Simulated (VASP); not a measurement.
Input of a VASP 6.6.1 run:

Contents of POSCAR:

```
AlP
1.0
    0.0000000000      2.7392607921      2.7392607921
    2.7392607921      0.0000000000      2.7392607921
    2.7392607921      2.7392607921      0.0000000000
Al P
1 1
Direct
    0.0000000000      0.0000000000      0.0000000000
    0.2500000000      0.2500000000      0.2500000000
```

Contents of INCAR.step1:

```
SYSTEM = AlP
PREC     = Accurate       ! precision mode
ENCUT    = 500            ! plane-wave cutoff, eV
EDIFF    = 1E-8           ! SCF threshold, eV
ISMEAR   = 0              ! smearing method
SIGMA    = 0.01           ! smearing width, eV
LREAL    = .False.        ! projectors in reciprocal space
LASPH    = .True.         ! aspherical terms in the spheres
NELM     = 80             ! most SCF steps
ALGO     = Normal         ! electronic algorithm
LWAVE    = .True.         ! write WAVECAR
LCHARG   = .False.        ! write CHGCAR
GGA      = PE             ! functional
```

Contents of INCAR.step2:

```
SYSTEM = AlP
PREC     = Accurate       ! precision mode
ENCUT    = 500            ! plane-wave cutoff, eV
EDIFF    = 1E-8           ! SCF threshold, eV
ISMEAR   = 0              ! smearing method
SIGMA    = 0.01           ! smearing width, eV
LREAL    = .False.        ! projectors in reciprocal space
LASPH    = .True.         ! aspherical terms in the spheres
NELM     = 1              ! most SCF steps
ALGO     = Exact          ! electronic algorithm
LWAVE    = .True.         ! write WAVECAR
LCHARG   = .False.        ! write CHGCAR
GGA      = PE             ! functional
NBANDS   = 58             ! bands
LOPTICS  = .True.         ! frequency-dependent dielectric function
ISTART   = 1
```

File INCAR.step3:

```
SYSTEM = AlP
PREC     = Accurate       ! precision mode
ENCUT    = 500            ! plane-wave cutoff, eV
EDIFF    = 1E-8           ! SCF threshold, eV
ISMEAR   = 0              ! smearing method
SIGMA    = 0.01           ! smearing width, eV
LREAL    = .False.        ! projectors in reciprocal space
LASPH    = .True.         ! aspherical terms in the spheres
ALGO     = EVGW0          ! electronic algorithm
LWAVE    = .False.        ! write WAVECAR
LCHARG   = .False.        ! write CHGCAR
GGA      = PE             ! functional
NELMGW   = 1            
NBANDS   = 58             ! bands
ENCUTGW  = 150.0          ! cutoff of the response function
NOMEGA   = 48             ! frequency points
PRECFOCK = Fast         
ISTART   = 1            
NBANDSGW = 12
```

File KPOINTS:

```
regular mesh
0
Gamma
  8 8 8
  0 0 0
```

Potentials or basis: VASP PAW PBE potentials, release 64 (Al_GW, P_GW).

Command:

```console
$ cat potpaw_PBE.64/Al_GW/POTCAR potpaw_PBE.64/P_GW/POTCAR > POTCAR
$ cp INCAR.step1 INCAR
$ mpirun -np 1 vasp_std > vasp.out
$ cp INCAR.step2 INCAR
$ mpirun -np 1 vasp_std > vasp.out
$ cp INCAR.step3 INCAR
$ mpirun -np 1 vasp_std > vasp.out
```

Predict the quasiparticle gap.

2.26 eV.

Predict the least direct quasiparticle gap.

4.11 eV.

What does it give for the band gap on the k mesh, mean-field level?

1.60 eV, indirect (least direct gap 3.21 eV).

Caveat: bands, screening cutoff and mesh are small and nothing is extrapolated, so the quasiparticle values aren't converged. A k mesh can miss the band edges.

The VASP run behind this (2 atoms in its input) took 15 min of wall time on one MPI rank of Intel Xeon Platinum 8259CL (Skylake/Cascade Lake). The host was shared with other jobs.
